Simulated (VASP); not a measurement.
# SrIrO3 (Pm-3m) in VASP: notebook

SrIrO3 is run at these levels: LDA; tasks: single point, relaxation of volume and atoms at fixed shape.

Everything below comes from runs of VASP 6.6.1. Logs are shortened: lines on timing, memory, paths and dates and some standing lists are left out, and cuts for length are marked.

## (1) The cell of the first run

The structure is cubic, space group Pm-3m (No. 221). Conventional cell: a = 3.906 Å, b = 3.906 Å, c = 3.906 Å, α = 90.00°, β = 90.00°, γ = 90.00°. Within 3.6 Å of Sr (site symmetry m-3m) lie 12 O at 2.76 Å and 8 Ir at 3.38 Å. Within 2.6 Å of Ir (site symmetry m-3m) lie 6 O at 1.95 Å. Within 2.6 Å of O (site symmetry 4/mmm) lie 2 Ir at 1.95 Å.

## (2) Single point, LDA, collinear spin

Contents of INCAR:

```
SYSTEM = SrIrO3
PREC     = Accurate       ! precision mode
ENCUT    = 520            ! plane-wave cutoff, eV
EDIFF    = 1E-7           ! SCF threshold, eV
ISMEAR   = 1              ! smearing method
SIGMA    = 0.05           ! smearing width, eV
LREAL    = .False.        ! projectors in reciprocal space
LASPH    = .True.         ! aspherical terms in the spheres
NELM     = 150            ! most SCF steps
ALGO     = Normal         ! electronic algorithm
ISIF     = 2              ! what is computed and relaxed
LWAVE    = .False.        ! write WAVECAR
LCHARG   = .True.         ! write CHGCAR
ISPIN    = 2              ! spin polarisation
MAGMOM   = 0 0.5 0 0 0    ! initial moments
LORBIT   = 11             ! projections on sites
LMAXMIX  = 4              ! l up to which the mixer works
GGA      = CA             ! functional
LELF     = .True.         ! ELF
LVHAR    = .True.       
NBANDS   = 30             ! bands
```

Contents of KPOINTS:

```
Automatic mesh
0
Gamma
  6 6 6
  0 0 0
```

Contents of POSCAR:

```
SrIrO3
1.0
    3.9057341899      0.0000000000      0.0000000000
    0.0000000000      3.9057341899      0.0000000000
    0.0000000000      0.0000000000      3.9057341899
Sr Ir O
1 1 3
Direct
    0.0000000000      0.0000000000      0.0000000000
    0.5000000000      0.5000000000      0.5000000000
    0.5000000000      0.5000000000      0.0000000000
    0.5000000000      0.0000000000      0.5000000000
    0.0000000000      0.5000000000      0.5000000000
```

Potentials or basis: VASP PAW LDA potentials, release 64 (Sr_sv, Ir, O).

Command:

```bash
> cat potpaw_LDA.64/Sr_sv/POTCAR potpaw_LDA.64/Ir/POTCAR potpaw_LDA.64/O/POTCAR > POTCAR
> mpirun -np 1 vasp_std > vasp.out
```

OUTCAR:

```text
SYSTEM = SrIrO3
   PREC = Accurate
   ENCUT = 520
   EDIFF = 1E-7
   ISMEAR = 1
   LREAL = .False.
   LASPH = .True.
   NELM = 150
   ISIF = 2
   ISPIN = 2
   LORBIT = 11
   GGA = CA

 ion  position               nearest neighbor table
   1  0.000  0.000  0.000-   3 2.76   4 2.76   5 2.76   4 2.76   5 2.76   3 2.76   5 2.76   5 2.76
                             3 2.76   4 2.76   4 2.76   3 2.76   2 3.38   2 3.38   2 3.38   2 3.38
   2  0.500  0.500  0.500-   3 1.95   4 1.95   5 1.95   3 1.95   4 1.95   5 1.95   1 3.38   1 3.38
                             1 3.38   1 3.38   1 3.38   1 3.38   1 3.38   1 3.38
   3  0.500  0.500  0.000-   2 1.95   2 1.95   1 2.76   1 2.76   1 2.76   1 2.76
   4  0.500  0.000  0.500-   2 1.95   2 1.95   1 2.76   1 2.76   1 2.76   1 2.76
   5  0.000  0.500  0.500-   2 1.95   2 1.95   1 2.76   1 2.76   1 2.76   1 2.76

  LATTYP: Found a simple cubic cell.
 ALAT       =     3.9057341899

  Lattice vectors:

 A1 = (   3.9057341899,   0.0000000000,   0.0000000000)
 A2 = (   0.0000000000,   3.9057341899,   0.0000000000)
 A3 = (   0.0000000000,   0.0000000000,   3.9057341899)

Analysis of symmetry for initial positions (statically):
=====================================================================
 Subroutine PRICEL returns:
 Original cell was already a primitive cell.

 Routine SETGRP: Setting up the symmetry group for a
 simple cubic supercell.

 Subroutine GETGRP returns: Found 48 space group operations
 (whereof 48 operations were pure point group operations)
 out of a pool of 48 trial point group operations.

The static configuration has the point symmetry O_h .

Analysis of symmetry for dynamics (positions and initial velocities):
=====================================================================
 Subroutine PRICEL returns:
 Original cell was already a primitive cell.

 Routine SETGRP: Setting up the symmetry group for a
 simple cubic supercell.

 Subroutine GETGRP returns: Found 48 space group operations
 (whereof 48 operations were pure point group operations)
 out of a pool of 48 trial point group operations.

The dynamic configuration has the point symmetry O_h .

Analysis of structural, dynamic, and magnetic symmetry:
=====================================================================
 Subroutine PRICEL returns:
 Original cell was already a primitive cell.

 Routine SETGRP: Setting up the symmetry group for a
 simple cubic supercell.

 Subroutine GETGRP returns: Found 48 space group operations
 (whereof 48 operations were pure point group operations)
 out of a pool of 48 trial point group operations.

The overall configuration has the point symmetry O_h .

 Subroutine INISYM returns: Found 48 space group operations
 (whereof 48 operations are pure point group operations),
 and found     1 'primitive' translations

----------------------------------------------------------------------------------------

                                     Primitive cell

  volume of cell :      59.5810

  direct lattice vectors                    reciprocal lattice vectors
     3.905734190  0.000000000  0.000000000     0.256033809  0.000000000  0.000000000
     0.000000000  3.905734190  0.000000000     0.000000000  0.256033809  0.000000000
     0.000000000  0.000000000  3.905734190     0.000000000  0.000000000  0.256033809

  length of vectors
     3.905734190  3.905734190  3.905734190     0.256033809  0.256033809  0.256033809

  position of ions in fractional coordinates (direct lattice)
     0.000000000  0.000000000  0.000000000
     0.500000000  0.500000000  0.500000000
     0.500000000  0.500000000  0.000000000
     0.500000000  0.000000000  0.500000000
     0.000000000  0.500000000  0.500000000

  ion indices of the primitive-cell ions
   primitive index   ion index
                 1           1
                 2           2
                 3           3
                 4           4
                 5           5

----------------------------------------------------------------------------------------

 KPOINTS: Automatic mesh

[... 25 lines left out ...]
  0.166667  0.000000  0.000000      6.000000
  0.333333  0.000000  0.000000      6.000000
  0.500000  0.000000  0.000000      3.000000
  0.166667  0.166667  0.000000     12.000000
  0.333333  0.166667  0.000000     24.000000
[... 12 lines left out ...]
  0.500000  0.500000  0.333333      6.000000
  0.500000  0.500000  0.500000      1.000000
   k-points           NKPTS =     20   k-points in BZ     NKDIM =     20   number of bands    NBANDS=     30
   number of dos      NEDOS =    301   number of ions     NIONS =      5
   total plane-waves  NPLWV =  27000
   dimension x,y,z NGX =    30 NGY =   30 NGZ =   30
   dimension x,y,z NGXF=    60 NGYF=   60 NGZF=   60
   ions per type =               1   1   3
   NGX,Y,Z   is equivalent  to a cutoff of  12.77, 12.77, 12.77 a.u.
   NGXF,Y,Z  is equivalent  to a cutoff of  25.54, 25.54, 25.54 a.u.
 SYSTEM =  SrIrO3
   PREC   = accura    normal or accurate (medium, high low for compatibility)
   ISTART =      0    job   : 0-new  1-cont  2-samecut
   ICHARG =      2    charge: 1-file 2-atom 10-const
   ISPIN  =      2    spin polarized calculation?
   LNONCOLLINEAR =      F non collinear calculations
   LSORBIT =      F    spin-orbit coupling
   LASPH  =      T    aspherical Exc in radial PAW
   ENCUT  =  520.0 eV  38.22 Ry    6.18 a.u.   7.26  7.26  7.26*2*pi/ulx,y,z
   NELM   =    150;   NELMIN=  2; NELMDL= -5     # of ELM steps
   EDIFF  = 0.1E-06   stopping-criterion for ELM
   LREAL  =      F    real-space projection
   EDIFFG = 0.1E-05   stopping-criterion for IOM
   NSW    =      0    number of steps for IOM
   IBRION =     -1    ionic relax: 0-MD 1-quasi-New 2-CG
   NFREE  =      0    steps in history (QN), initial steepest desc. (CG)
   ISIF   =      2    stress and relaxation
   ISYM   =      2    0-nonsym 1-usesym 2-fastsym
   POTIM  = 0.5000    time-step for ionic-motion
   TEBEG  =    0.0;   TEEND  =   0.0 temperature during run
   PSTRESS=    0.0 pullay stress
   NELECT =      37.0000    total number of electrons
   NUPDOWN=      -1.0000    fix difference up-down
   EMIN   =  10.00;   EMAX   =-10.00  energy-range for DOS
   EFERMI =   0.00;   METHOD = LEGACY
   ISMEAR =     1;   SIGMA  =   0.05  broadening in eV -4-tet -1-fermi 0-gaus
   EFERMI_NEDOS =   21; number of points for ismear=-14 and -15
   IALGO  =     38    algorithm
   IMIX   =      4    mixing-type and parameters
     AMIX     =   0.40;   BMIX     =  1.00
     AMIX_MAG =   1.60;   BMIX_MAG =  1.00
  volume/ion in A,a.u.               =      11.92        80.41
  Fermi-wavevector in a.u.,A,eV,Ry     =   1.396709  2.639398 26.542206  1.950797
  Thomas-Fermi vector in A             =   2.520037
   LORBIT       =     11    0 simple, 1 ext, 2 COOP (PROOUT), +10 PAW based schemes
   GGA     = CA    functional components
   LHFCALC =     F    Hartree Fock is set to
   AEXX    =    0.0000 exact exchange contribution
   IVDW    =     0    specifies the selected vdW correction
   LEPSILON=     F    determine dielectric tensor
   LRPA    =     F    only Hartree local field effects (RPA)
 spin polarized calculation
 Methfessel and Paxton  Order N= 1 SIGMA  =   0.05
  energy-cutoff  :      520.00
  volume of cell :       59.58
 maximum number of plane-waves:      1628
 NGX is ok and might be reduce to    30

 number of electron      37.0000008 magnetization       0.3954372

 Free energy of the ion-electron system (eV)
  ---------------------------------------------------
  ext. energy  EPLUGINS =         0.00000000
  ---------------------------------------------------
  free energy    TOTEN  =       -37.36803212 eV

  energy without entropy =      -37.36911938  energy(sigma->0) =      -37.36839454

 E-fermi :   5.8268     XC(G=0): -12.1016

 val. band max:        5.8199566365   @ k =   0.5000   0.0000   0.0000
 cond. band min:       5.8598599999   @ k =   0.5000   0.1667   0.1667
 fundamental gap:      0.0399033634
 Fermi energy:         5.8268143555

 spin component 1

 k-point     1 :       0.0000    0.0000    0.0000
  band No.  band energies     occupation
      1     -28.5287      1.00000
      2     -14.3013      1.00000
      3     -13.2198      1.00000
      4     -13.2198      1.00000
      5     -10.6417      1.00000
      6     -10.6417      1.00000
[... 649 lines left out ...]
     29      17.9083      0.00000
     30      17.9084      0.00000
 Fermi energy:         5.8268143555

 spin component 2

 k-point     1 :       0.0000    0.0000    0.0000
  band No.  band energies     occupation
      1     -28.5263      1.00000
      2     -14.2353      1.00000
      3     -13.1476      1.00000
      4     -13.1476      1.00000
      5     -10.6382      1.00000
      6     -10.6382      1.00000
[... 649 lines left out ...]
     29      17.9545      0.00000
     30      17.9553      0.00000

------------------------ aborting loop because EDIFF is reached ----------------------------------------

  FORCE on cell =-STRESS in cart. coord.  units (eV):
  Direction    XX          YY          ZZ          XY          YZ          ZX
  --------------------------------------------------------------------------------------
  -------------------------------------------------------------------------------------
  Total        0.9982158      0.9982158      0.9982158      0.0000000     -0.0000000      0.0000000
  in kB       26.8427473     26.8427473     26.8427473      0.0000000     -0.0000000      0.0000000
  external PRESSURE =      26.8427473 kB  Pullay stress =       0.0000000 kB

 VOLUME and BASIS-vectors are now :
 -----------------------------------------------------------------------------
  energy-cutoff  :      520.00
  volume of cell :       59.58
      direct lattice vectors                 reciprocal lattice vectors
     3.905734190  0.000000000  0.000000000     0.256033809  0.000000000  0.000000000
     0.000000000  3.905734190  0.000000000     0.000000000  0.256033809  0.000000000
     0.000000000  0.000000000  3.905734190     0.000000000  0.000000000  0.256033809

 POSITION                                       TOTAL-FORCE (eV/Angst)
 -----------------------------------------------------------------------------------
      0.00000      0.00000      0.00000         0.000000      0.000000      0.000000
      1.95287      1.95287      1.95287         0.000000      0.000000      0.000000
      1.95287      1.95287      0.00000         0.000000      0.000000      0.000000
      1.95287      0.00000      1.95287         0.000000      0.000000      0.000000
      0.00000      1.95287      1.95287         0.000000      0.000000      0.000000
 -----------------------------------------------------------------------------------
    total drift:                                0.000000      0.000000     -0.000000

  FREE ENERGIE OF THE ION-ELECTRON SYSTEM (eV)
  ---------------------------------------------------
  free  energy   TOTEN  =       -37.3680321188 eV

  energy  without entropy=      -37.3691193809  energy(sigma->0) =      -37.36839454

 total charge

# of ion       s       p       d       tot
------------------------------------------
    1        1.997   5.774   0.213   7.984
    2        0.626   0.915   6.980   8.521
    3        1.535   3.485   0.000   5.020
    4        1.535   3.485   0.000   5.020
    5        1.535   3.485   0.000   5.020
--------------------------------------------------
tot          7.228  17.144   7.193  31.566

 magnetization (x)

# of ion       s       p       d       tot
------------------------------------------
    1        0.000   0.002   0.001   0.003
    2        0.000  -0.000   0.230   0.230
    3        0.000   0.041   0.000   0.042
    4        0.000   0.041   0.000   0.042
    5        0.000   0.041   0.000   0.042
--------------------------------------------------
tot          0.001   0.125   0.231   0.358
```

Wall time 32 s (1 thread of Intel Xeon 6975P-C (Granite Rapids), shared host); peak memory 0.2 GiB.

Results:

```
Free energy                                           : -37.3680 eV
Pressure                                              : 2.7 GPa
Net moment                                            : 0.40 μB per cell
Site moments                                          : Sr +0.00; Ir +0.23; O +0.04 μB
Valence electrons inside the program's atomic spheres : Sr 7.98; Ir 8.52; O 5.02
```

Caveat: a moment this small can come from the mesh or the smearing; spin-orbit coupling is left out, which moves the levels of the heavy elements.

## (3) Relaxation of volume and atoms at fixed shape, LDA, collinear spin

This run uses another cell than the first one, of 12.78 Å³/atom.

Contents of INCAR:

```
SYSTEM = SrIrO3
  PREC = Accurate
  ENCUT = 600
  EDIFF = 1E-7
  ISMEAR = 1
  SIGMA = 0.05
  LREAL = .False.
  LASPH = .True.
  NELM = 150
  ALGO = Normal
  ISIF = 8
  LWAVE = .False.
  LCHARG = .False.
  ISPIN = 2
  MAGMOM = 0 0.5 0 0 0
  LORBIT = 11
  LMAXMIX = 4
  IBRION = 2
  NSW = 80
  EDIFFG = -0.03
```

KPOINTS is that of step 2.

POSCAR, as its differences from that of step 2:

```diff
@@ -2,5 +2,5 @@
 1.0
-    3.9057341899      0.0000000000      0.0000000000
-    0.0000000000      3.9057341899      0.0000000000
-    0.0000000000      0.0000000000      3.9057341899
+    3.9980480000      0.0000000000      0.0000000000
+    0.0000000000      3.9980480000      0.0000000000
+    0.0000000000      0.0000000000      3.9980480000
 Sr Ir O
```

Potentials or basis: VASP PAW LDA potentials, release 64 (Sr_sv, Ir, O).

Command:

```bash
> cat potpaw_LDA.64/Sr_sv/POTCAR potpaw_LDA.64/Ir/POTCAR potpaw_LDA.64/O/POTCAR > POTCAR
> mpirun -np 1 vasp_std > vasp.out
```

It took 61 s on 1 thread of Intel Xeon 6975P-C (Granite Rapids), shared host; peak memory 0.21 GiB.

Results (log left out):

```
Free energy                                           : -37.3911 eV
Relaxed volume                                        : 12.06 Å³/atom
Relaxed cell                                          : a = 3.922 Å, b = 3.922 Å, c = 3.922 Å, α = 90.00°, β = 90.00°, γ = 90.00°
Space group after relaxing (to 0.1 Å)                 : Pm-3m (No. 221)
Energy gained by relaxing                             : 26.8 meV/atom
Ionic steps                                           : 3
Pressure after relaxing                               : -0.3 GPa
Net moment                                            : 0.40 μB per cell
Site moments                                          : Sr +0.00; Ir +0.23; O +0.04 μB
Valence electrons inside the program's atomic spheres : Sr 7.97; Ir 8.47; O 5.01
```

The path:
```csv
step,energy change (eV),largest force (eV/Å),pressure (GPa),volume (Å³)
1,0.0000,0.0000,-11.06,63.91
2,0.0858,0.0000,17.78,56.09
3,-0.1338,0.0000,-0.29,60.32
```

Final structure:
```xyz
5
Lattice="3.9219 0.0000 0.0000 0.0000 3.9219 0.0000 0.0000 0.0000 3.9219" Properties=species:S:1:pos:R:3 pbc="T T T"
Sr    0.0000    0.0000    0.0000
Ir    1.9609    1.9609    1.9609
O     1.9609    1.9609    0.0000
O     1.9609    0.0000    1.9609
O     0.0000    1.9609    1.9609
```

Levels at points of the mesh, in eV from the Fermi level:
Spin up:
```tsv
k point	band 16	band 17	band 18	band 19	band 20	band 21	band 22
(0.00, 0.00, 0.00)	-3.39	-2.94	-2.94	-2.94	-0.34	-0.34	3.32
(0.50, 0.00, 0.00)	-3.35	-3.35	-0.32	-0.14	-0.14	2.60	5.20
(0.50, 0.50, 0.00)	-2.29	-0.22	-0.22	0.23	0.98	5.77	6.21
(0.50, 0.50, 0.50)	-2.20	0.60	0.60	0.60	4.72	4.72	4.72
```
Spin down:
```
           k point  band 17  band 18  band 19  band 20  band 21  band 22
(0.00, 0.00, 0.00)    -2.87    -2.87    -2.87    -0.23    -0.23     3.34
(0.50, 0.00, 0.00)    -3.28    -0.21     0.00     0.00     2.70     5.24
(0.50, 0.50, 0.00)    -0.08    -0.08     0.38     1.09     5.78     6.24
(0.50, 0.50, 0.50)     0.75     0.75     0.75     4.74     4.74     4.74
```

Caveat: a moment this small can come from the mesh or the smearing; spin-orbit coupling is left out, which moves the levels of the heavy elements.
